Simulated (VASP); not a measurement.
Crystal: CsSc2.

```
Cs Sc
1.0
     4.38482    0.00000    0.00000
    -2.19241    3.79736    0.00000
     0.00000    0.00000    4.73444
Cs Sc
1 2
Direct
  0.00000 0.00000 0.00000
  0.33333 0.66667 0.50000
  0.66667 0.33333 0.50000
```

* Program: VASP 6.6.1
* Task: relaxation of cell and atoms
* Functional: PBE
* Potentials or basis: VASP PAW PBE potentials, release 64 (Cs_sv, Sc_sv)
* Cutoff: 500 eV
* k mesh: 6 × 6 × 4
* Occupations: gaussian, width 0.1 eV
* Spin: no spin polarisation

At the start: pressure 14.6 GPa; volume 26.28 Å³/atom.

Question: Where does the relaxation end?

Answer: Over 16 steps the energy falls by 1046.7 meV/atom and the volume is 35.19 Å³/atom (+33.9 %); space group P6/mmm (No. 191, to 0.1 Å) before and after.

Step by step:
```csv
step,energy change (eV),largest force (eV/Å),pressure (GPa),volume (Å³)
1,0.0000,0.0000,14.63,78.83
2,-1.8540,0.0000,4.19,109.31
3,-2.2325,0.0000,0.13,135.57
4,-2.2361,0.0000,-0.16,138.61
5,-2.2357,0.0000,-0.29,140.03
6,-2.2552,0.0000,-0.37,138.93
7,-2.3303,0.0000,-0.65,135.40
8,-2.5768,0.0000,-1.29,127.21
9,-3.1242,0.0000,0.02,106.02
10,-3.0581,0.0000,-1.21,113.03
11,-3.1344,0.0000,-0.55,108.59
12,-3.1365,0.0000,-0.37,107.76
13,-3.1123,0.0000,1.40,99.45
14,-3.1388,0.0000,-0.02,105.83
15,-3.1373,0.0000,0.02,105.19
16,-3.1400,0.0000,-0.01,105.58
```

Final structure:
```
Cs Sc
1.0
     6.03891    0.00000    0.00000
    -3.01945    5.22985    0.00000
     0.00000    0.00000    3.34297
Cs Sc
1 2
Cartesian
  0.0000 0.0000 0.0000
  0.0000 3.4866 1.6715
  3.0195 1.7433 1.6715
```

Caveat: the volume moved by over 15 % at a fixed basis, so the end points are rough.

Run time: the PBE cell relaxation behind this (3 atoms in its input) took 14 min (wall time) on one MPI rank of Intel Xeon 8481C. Command: `mpirun -np 1 vasp_std > vasp.out`. The host was shared, so the time is rough.
